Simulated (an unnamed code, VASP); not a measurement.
**Se: VASP beside the unnamed code**

Contents of INCAR:

```
ALGO = Normal ; EDIFF = 1E-6
ENCUT = 520 ; GGA = PE
ISIF = 2 ; ISMEAR = 0
LASPH = T ; LCHARG = T
LELF = T ; LREAL = F
LVHAR = T ; LWAVE = F
NBANDS = 13 ; NELM = 60
PREC = Accurate ; SIGMA = 0.1
```

File KPOINTS:

```
k-points
0
Gamma
  12 10 10
```

POSCAR

```
Se
1.0
    0.2094754715      2.9571297875      2.9571297875
    3.4819124146     -0.0340061643      3.2006114233
    3.4819124146      3.2006114233     -0.0340061643
Se
2
Direct
    0.4564793880      0.4891025128      0.4891025128
    0.7935206120      0.7608974872      0.7608974872
```

Input for the unnamed code:

```yaml
crystal:
  lattice:
    - [0.2094754715, 2.9571297875, 2.9571297875]
    - [3.4819124146, -0.0340061643, 3.2006114233]
    - [3.4819124146, 3.2006114233, -0.0340061643]
  atoms:
    - { symbol: Se, position: [0.456479388, 0.4891025128, 0.4891025128] }
    - { symbol: Se, position: [0.793520612, 0.7608974872, 0.7608974872] }
basis:
  ecutwfc: 420
kpoints:
  mp_grid: { grid: [12, 10, 10] }
hamiltonian:
  xc: pbe
scf:
  occupations: { method: gaussian, width: 0.1 }
output:
  forces: true
  stress: true
  eigenvalues: true
```

Alike in both runs: task single point; functional PBE; k mesh 12 × 10 × 10; occupations gaussian, width 0.1 eV; no spin polarisation.

|  | VASP | unnamed code |
| --- | --- | --- |
| version | VASP 6.6.1 | unnamed code |
| potentials or method | VASP PAW PBE potentials, release 64 (Se) | scalar-relativistic, plane waves, PAW |
| plane-wave cutoff (eV) | 520 | 420 |
| valence electrons in the cell | 12 | 32 |

The unnamed code gave:

| Item | Value |
| --- | --- |
| gap on the k mesh at the Fermi level (eV) | none |
| pressure (GPa) | 0.7 |
| traceless stress, the component that is largest in VASP (GPa) | 1.40 |
| rms of the force components (eV/Å) | 0.364 |

Q: Which values does VASP return?

A: gap on the k mesh at the Fermi level (eV): none; pressure (GPa): 0.8; traceless stress, the component that is largest in VASP (GPa): 1.36; rms of the force components (eV/Å): 0.354.

Atom by atom the forces differ by 0.012 eV/Å (rms over components). A gap of «none» marks a metal or a gap that the smearing closes. VASP's potentials hold 12 valence electrons a cell and the unnamed code's 32, so a difference there can come from the potentials and not from the codes.

How long it took:

|  | VASP | unnamed code |
| --- | --- | --- |
| wall time | not given | 18 s |
| run on | 1 core | 1 thread |
| processor | Intel Xeon Platinum 8488C (Sapphire Rapids) | not recorded |
| launch command | `mpirun -np 1 vasp_std > vasp.out` | `dft run input.yaml --threads 1 --pin off --max-ram 1331MiB --backend cpu --events-out ev --progress --plain --runs-dir out` |

Each time is that of a single run on a host shared with other jobs, which can slow it. A time includes anything else that the run computed. The unnamed code was a development build.
